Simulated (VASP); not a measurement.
Set up this calculation in VASP 6.6.1, as the native input.

```
Task                   : single point
Functional             : PBE
Dispersion             : D3(BJ)
Potentials or basis    : VASP PAW PBE potentials, release 64 (Ga_d, N)
Cutoff                 : 520 eV
k mesh                 : 9 × 9 × 1
Occupations            : gaussian, width 0.05 eV
Spin                   : no spin polarisation
Dipole correction      : yes
Further INCAR settings : ALGO = Normal; EDIFF = 1e-06; NBANDS = 26; NELMDL = -8
```

The structure of GaN lies in POSCAR:

```
GaN
1.0
    3.2065728721      0.0000000000      0.0000000000
   -1.6032864360      2.7769735663      0.0000000000
    0.0000000000      0.0000000000     17.5000000000
Ga N
2 2
Direct
    0.3333333333      0.6666666667      0.2571428571
    0.5000000000      1.0000000000      0.4598235526
    0.6666666666      0.3333333333      0.2563095990
    0.8333333334      0.6666666667      0.4608434214
```

This cell differs from its parent crystal: layers slid over each other, then relaxed in part.

One way to write it, as run:

INCAR

```
PREC     = Accurate       # precision mode
ENCUT    = 520            # plane-wave cutoff, eV
EDIFF    = 1E-6           # SCF threshold, eV
ISMEAR   = 0              # smearing method
SIGMA    = 0.05           # smearing width, eV
LREAL    = F              # projectors in reciprocal space
LASPH    = T              # aspherical terms in the spheres
NELM     = 120            # most SCF steps
ALGO     = Normal         # electronic algorithm
ISIF     = 2              # what is computed and relaxed
LWAVE    = F              # write WAVECAR
LCHARG   = T              # write CHGCAR
LDIPOL   = T            
IDIPOL   = 3            
DIPOL    = 0.5 0.5 0.359
GGA      = PE             # functional
IVDW     = 12             # dispersion correction
LELF     = T              # ELF
LVHAR    = T            
LVACPOTAV= T            
NBANDS   = 26             # bands
GGA_COMPAT= F            
NELMDL   = -8
```

KPOINTS

```
Automatic mesh
0
Gamma
  9 9 1
```

Potentials or basis: VASP PAW PBE potentials, release 64 (Ga_d, N).

Launch:

```console
$ cat potpaw_PBE.64/Ga_d/POTCAR potpaw_PBE.64/N/POTCAR > POTCAR
$ mpirun -np 1 vasp_std > vasp.out
```

It gave:

- Largest force: 0.101 eV/Å
- Band gap on the k mesh: 1.68 eV (least direct gap 2.10 eV)
- Dispersion energy per atom: -0.130 eV

Caveat: the cell differs from its parent crystal (layers slid over each other, then relaxed in part).

Wall time 4.5 min on 1 thread of Intel Xeon 8259CL (shared host), peak memory 0.31 GiB.
